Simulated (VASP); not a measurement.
InAs: single point with PBE

InAs:

```
CELL_PARAMETERS angstrom
7.07308 0.00000 0.00000
0.00000 7.07308 0.00000
0.00000 0.00000 7.07308
ATOMIC_POSITIONS crystal
In 0.00307 0.99676 0.99890
In 0.99267 0.00181 0.49393
In 0.00373 0.50773 0.00439
In 0.00491 0.48443 0.50193
In 0.49775 0.00029 0.00043
In 0.50000 0.00363 0.49487
In 0.50463 0.50070 0.99724
In 0.49838 0.49897 0.50111
As 0.25313 0.24986 0.23769
As 0.25243 0.24383 0.74084
As 0.23198 0.74762 0.26224
As 0.26219 0.76064 0.74356
As 0.75970 0.25281 0.25401
As 0.75468 0.24080 0.75053
As 0.74364 0.76111 0.24910
As 0.75412 0.75660 0.74596
```

```json
{"Program": "VASP 6.6.1", "Task": "single point", "Functional": "PBE", "Potentials or basis": "VASP PAW PBE potentials, release 64 (In_d, As)", "Cutoff": "520 eV", "k mesh": "2 × 2 × 2", "Occupations": "fermi-dirac, width 0.02 eV", "Spin": "no spin polarisation", "Dipole correction": "no", "Further INCAR settings": "LREAL = Auto; ALGO = Normal; EDIFF = 1e-07; NBANDS = 86"}
```

```
Pressure               : 2.4 GPa
Largest force          : 0.417 eV/Å
Band gap on the k mesh : zero (bands 72 and 73 overlap by 0.96 eV)
```

Forces on the atoms (eV/Å):
```
In  -0.034  0.130 -0.026
In   0.162 -0.110  0.017
In  -0.037 -0.069 -0.125
In  -0.093  0.299  0.049
In   0.077 -0.049  0.044
In  -0.020  0.021 -0.036
In  -0.012  0.029  0.023
In   0.130  0.051 -0.092
As   0.058 -0.250 -0.167
As  -0.130 -0.074 -0.217
As  -0.302 -0.037  0.286
As   0.143  0.078  0.104
As   0.178  0.041  0.162
As  -0.045 -0.182  0.165
As  -0.321  0.159 -0.030
As   0.244 -0.036 -0.157
```

Stress tensor (GPa, compression positive):
```
 2.30  0.00 -0.08
 0.00  2.71  0.09
-0.08  0.09  2.10
```

Levels at points of the mesh, in eV from the Fermi level:
| k point | band 68 | band 69 | band 70 | band 71 | band 72 | band 73 | band 74 | band 75 | band 76 | band 77 |
| --- | --- | --- | --- | --- | --- | --- | --- | --- | --- | --- |
| (0.00, 0.00, 0.00) | -0.71 | -0.10 | -0.06 | -0.03 | 0.96 | 0.97 | 0.98 | 1.01 | 1.04 | 1.07 |
| (0.50, 0.00, 0.00) | -0.37 | -0.32 | -0.30 | -0.05 | -0.05 | 0.01 | 0.05 | 0.61 | 0.67 | 1.19 |
| (0.00, 0.50, 0.00) | -0.36 | -0.24 | -0.19 | -0.09 | -0.08 | 0.04 | 0.04 | 0.55 | 0.69 | 1.17 |
| (0.00, 0.00, 0.50) | -0.35 | -0.28 | -0.22 | -0.08 | -0.07 | 0.00 | 0.01 | 0.59 | 0.69 | 1.19 |
| (0.50, 0.50, 0.00) | -0.94 | -0.34 | -0.28 | -0.24 | -0.17 | 0.38 | 0.44 | 0.51 | 0.58 | 1.70 |
| (0.00, 0.50, 0.50) | -0.90 | -0.32 | -0.25 | -0.24 | -0.15 | 0.37 | 0.47 | 0.51 | 0.58 | 1.65 |
| (0.50, 0.00, 0.50) | -0.95 | -0.35 | -0.29 | -0.21 | -0.18 | 0.41 | 0.45 | 0.52 | 0.57 | 1.68 |
| (0.50, 0.50, 0.50) | -2.31 | -2.24 | -2.24 | -2.19 | -2.12 | 1.57 | 1.61 | 1.67 | 1.69 | 1.71 |

It took 12 min on 1 thread of Intel Xeon 8259CL (shared host), peak memory 0.46 GiB.

Caveat: the k points lie up to 0.44 Å⁻¹ apart, too coarse for converged energies and pressures of a metal; the atoms stand as in a frame of molecular dynamics; spin-orbit coupling is left out, which moves the levels of the heavy elements.
